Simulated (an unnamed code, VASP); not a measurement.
One calculation of NaTl, two programs

```
Na Tl
1.0
    -0.07471    3.69795    3.69795
     3.69795   -0.07471    3.69795
     3.69795    3.69795   -0.07471
Na Tl
2 2
Direct
  0.50000 0.50000 0.50000
  0.75000 0.75000 0.75000
  0.00000 0.00000 0.00000
  0.25000 0.25000 0.25000
```

Change from the starting cell: equal xy, yz and zx shear strains of -2 %.

Alike in both runs: task single point; functional PBEsol; k mesh 10 × 10 × 10; occupations fermi-dirac, width 0.05 eV; no spin polarisation.

```csv
,VASP,unnamed code
version,VASP 6.6.1,unnamed code
potentials or method,"VASP PAW PBE potentials, release 64 (Na_pv, Tl_d), cutoff 520 eV","all-electron LAPW, scalar-relativistic"
```

```tsv
	VASP	unnamed code	unnamed code less VASP
pressure (GPa)	0.1	0.1	+0.01
traceless stress, the component that is largest in VASP (GPa)	0.38	0.38	-0.001
```

VASP's potentials were made for PBE, not for PBEsol. The unnamed code ran all-electron here, and VASP with PAW potentials.

Neither program's run includes spin-orbit coupling.

Run times:

- unnamed code: 61 s of wall time on 1 thread of an Intel Xeon 6975P-C (Granite Rapids), started by `dft run input.yaml --threads 1 --pin off --max-ram 4096MiB --backend cpu --events-out ev --progress --plain --runs-dir out`.

Each time is that of a single run on a host shared with other jobs, which can slow it. A time includes anything else that the run computed. The unnamed code was a development build. These times show the scale of the cost.
